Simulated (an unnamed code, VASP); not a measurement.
## Two plane-wave programs on ZnO

```xyz
4
Lattice="3.1873 0.0000 0.0000 -1.5937 2.7603 0.0000 0.0000 0.0000 5.1528" Properties=species:S:1:pos:R:3 pbc="T T T"
Zn    0.0000    1.8402   -0.2727
Zn    1.5937    0.9201    2.3037
O     0.0000    1.8402    2.2411
O     1.5937    0.9201    4.8175
```

Change from the starting cell: polar distortion scaled by 0.10.

Alike in both runs: task single point; functional LDA; k mesh 9 × 9 × 6; no spin polarisation.

|  | VASP | unnamed code |
| --- | --- | --- |
| version | VASP 6.6.1 | unnamed code |
| potentials or method | VASP PAW LDA potentials, release 64 (Zn, O), cutoff 520 eV | scalar-relativistic, plane waves, PAW |
| occupations | gaussian, width 0.01 eV | fixed |
| valence electrons in the cell | 36 | 36 |

```tsv
	VASP	unnamed code	unnamed code less VASP
gap on the k mesh at the Fermi level (eV)	0.94	0.91	-0.029
least direct gap on the mesh (eV)	0.94	0.91	-0.029
pressure (GPa)	9.8	8.1	-1.66
traceless stress, the component that is largest in VASP (GPa)	-14.79	-13.41	+1.377
rms of the force components (eV/Å)	0.105	0.100	-0.0049
```

LDA's correlation is that of Perdew and Zunger in VASP and of Perdew and Wang (1992) in the unnamed code. Atom by atom the forces differ by 0.005 eV/Å (rms over components).

Cost of the runs:

- unnamed code: 2.2 s of wall time on 4 threads of an Intel Xeon 6975P-C (Granite Rapids), started by `dft run input.yaml --threads 4 --pin off --max-ram 10240MiB --backend cpu --events-out ev --progress --plain --runs-dir out`.

Each run was timed once on a host shared with other jobs, which can slow it. A run may also have computed things that aren't shown. The unnamed code was a development build.
